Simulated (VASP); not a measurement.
Write the native input for VASP 6.6.1 that does the following.

```
Task                   : single point
Functional             : PBE
Potentials or basis    : VASP PAW PBE potentials, release 64 (Mg, O)
Cutoff                 : 600 eV
k mesh                 : 3 × 3 × 4
Occupations            : gaussian, width 0.2 eV
Spin                   : no spin polarisation
Dipole correction      : no
Further INCAR settings : ALGO = Normal; EDIFF = 1e-06; NBANDS = 29
```

The structure of Mg3O2 lies in POSCAR:

```
Mg3O2
1.0
    5.3507528845      0.0000000023      0.0000000000
   -2.6753764443      4.6338879262      0.0000000000
    0.0000000000      0.0000000000      5.7220728563
Mg O
6 4
Direct
    0.3245992475      0.0226616800      0.2500000000
    0.6754007525      0.9773383200      0.7500000000
    0.9773383200      0.3019375675      0.2500000000
    0.0226616800      0.6980624325      0.7500000000
    0.6980624325      0.6754007525      0.2500000000
    0.3019375675      0.3245992475      0.7500000000
    0.3333333333      0.6666666667      0.2500000000
    0.6666666667      0.3333333333      0.7500000000
    0.0000000000      0.0000000000      0.0000000000
    0.0000000000      0.0000000000      0.5000000000
```

The cell was generated, and may not be a known phase.

These files were run (other wordings do the same):

INCAR

```
PREC = Accurate
ENCUT = 600
EDIFF = 1E-6
ISMEAR = 0
SIGMA = 0.2
LREAL = False
LASPH = True
NELM = 120
ALGO = Normal
ISIF = 2
LWAVE = False
LCHARG = True
GGA = PE
LELF = True
LVHAR = True
NBANDS = 29
GGA_COMPAT = False
```

KPOINTS

```
regular mesh
0
Gamma
  3 3 4
```

Potentials or basis: VASP PAW PBE potentials, release 64 (Mg, O).

Run with:

```sh
$ cat potpaw_PBE.64/Mg/POTCAR potpaw_PBE.64/O/POTCAR > POTCAR
$ mpirun -np 1 vasp_std > vasp.out
```

It gave:

* Pressure: -0.1 GPa
* Largest force: 0.004 eV/Å
* Band gap on the k mesh: 1.29 eV (least direct gap 1.53 eV)

Caveat: the k points lie up to 0.45 Å⁻¹ apart.

It took 86 s on 1 thread of Intel Xeon 8481C (shared host), peak memory 0.32 GiB.
